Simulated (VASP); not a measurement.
A run of VASP 6.6.1:

INCAR

```
SYSTEM = PtS2
PREC = Accurate
ENCUT = 400
EDIFF = 1E-6
ISMEAR = 0
SIGMA = 0.03
LREAL = .FALSE.
LASPH = .TRUE.
NELM = 120
ALGO = Normal
ISIF = 2
LWAVE = .FALSE.
LCHARG = .FALSE.
LDIPOL = .TRUE.
IDIPOL = 3
DIPOL = 0.5 0.5 0.287
GGA = PE
IVDW = 13
NBANDS = 18
GGA_COMPAT = .FALSE.
NELMDL = -8
```

Contents of KPOINTS:

```
Automatic mesh
0
G
  12 12 1
  0 0 0
```

File POSCAR:

```
PtS2
1.0
    3.5391603785      0.0000000000      0.0000000000
   -1.7695801893      3.0650027959      0.0000000000
    0.0000000000      0.0000000000     28.7200000024
S Pt
2 1
Direct
    0.3333333333      0.6666666667      0.2433358515
    0.6666666667      0.3333333333      0.3297839256
    0.0000000000      0.0000000000      0.2865598886
```

Potentials or basis: VASP PAW PBE potentials, release 64 (S, Pt).

Command:

```bash
$ cat potpaw_PBE.64/S/POTCAR potpaw_PBE.64/Pt/POTCAR > POTCAR
$ mpirun -np 1 vasp_std > vasp.out
```

Hardware: 1 thread of Intel(R) Xeon(R) Processor (Emerald Rapids), with other jobs on the host.

How long does it take, and how much memory?

It took 110 s on 1 thread of Intel(R) Xeon(R) Processor (Emerald Rapids) (shared host), peak memory 0.34 GiB. Counts: scf iterations 24, k points 19.
